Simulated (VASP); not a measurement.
Wanted: the native input for a VASP 6.6.1 run.

- Task: single point
- Functional: PBEsol
- Potentials or basis: VASP PAW PBE potentials, release 64 (Ru_pv)
- Cutoff: 500 eV
- k mesh: 10 × 10 × 6
- Occupations: methfessel-paxton, width 0.1 eV
- Spin: no spin polarisation
- Dipole correction: no
- Further INCAR settings: ALGO = Normal; EDIFF = 1e-06; NBANDS = 21

The structure of Ru lies in POSCAR:

```
Ru
1.0
    2.6983259096      0.0000000000      0.0000000000
   -1.3491629548      2.3368187854      0.0000000000
    0.0000000000      0.0000000000      4.2274901764
Ru
2
Direct
    0.3333333333      0.6666666667      0.2500000000
    0.6666666667      0.3333333333      0.7500000000
```

These files were run (other wordings do the same):

INCAR

```
SYSTEM = Ru
PREC = Accurate
ENCUT = 500
EDIFF = 1E-6
ISMEAR = 1
SIGMA = 0.1
LREAL = .False.
LASPH = .True.
NELM = 120
ALGO = Normal
ISIF = 2
LWAVE = .False.
LCHARG = .False.
GGA = PS
NBANDS = 21
GGA_COMPAT = .False.
```

KPOINTS

```
Automatic mesh
0
Gamma
  10 10 6
  0 0 0
```

Potentials or basis: VASP PAW PBE potentials, release 64 (Ru_pv).

Command:

```console
$ cat potpaw_PBE.64/Ru_pv/POTCAR > POTCAR
$ mpirun -np 1 vasp_std > vasp.out
```

Results of the run:

The pressure is 0.0 GPa and the band gap on the k mesh is zero (bands 14 and 15 overlap by 3.30 eV).

Caveat: the PAW data sets were made with another functional, which shifts forces and pressure a little.

Wall time 21 s on 1 thread of Intel(R) Xeon(R) Platinum 8259CL CPU @ 2.50GHz (Skylake/Cascade Lake) (shared host), peak memory 0.15 GiB.
